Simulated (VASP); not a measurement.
Here is a VASP 6.6.1 calculation.

File INCAR:

```
PREC = Accurate
ENCUT = 500
EDIFF = 1E-6
ISMEAR = 0
SIGMA = 0.01
LREAL = F
LASPH = T
NELM = 120
ALGO = Normal
ISIF = 2
LWAVE = F
LCHARG = F
GGA = PE
NBANDS = 16
GGA_COMPAT = F
```

The input KPOINTS:

```
Automatic mesh
0
Gamma
  1 1 1
  0.5 0.5 0.5
```

POSCAR

```
InP
1.0
    0.0000000000      2.8505955800      2.8505955800
    2.8505955800      0.0000000000      2.8505955800
    2.8505955800      2.8505955800      0.0000000000
In P
1 1
Direct
    0.0000000000      0.0000000000      0.0000000000
    0.2720000000      0.2500000000      0.2360000000
```

Potentials or basis: VASP PAW PBE potentials, release 64 (In_d, P).

Launch:

```sh
$ cat potpaw_PBE.64/In_d/POTCAR potpaw_PBE.64/P/POTCAR > POTCAR
$ mpirun -np 1 vasp_std > vasp.out
```

**Question.** What does it give for the band gap on the k mesh?

**Answer.** 2.43 eV, indirect (least direct gap 2.46 eV).

**Question.** Estimate the largest force.

**Answer.** 1.042 eV/Å.

Stress tensor (GPa, compression positive):
```
15.41 -3.06 -1.31
-3.06 15.49  2.03
-1.31  2.03 15.24
```

Caveat: the k points lie up to 1.91 Å⁻¹ apart; spin-orbit coupling is left out, which moves the levels of the heavy elements; forces of over 1 eV/Å act on the atoms, so gaps and moduli don't describe the material at rest. A hybrid or GW would open this gap; PBE tends to underestimate it.

The PBE single point behind this (2 atoms in its input) took 8.9 s of wall time on one MPI rank of AMD EPYC 7R13. The host was shared with other jobs, which can slow a run.
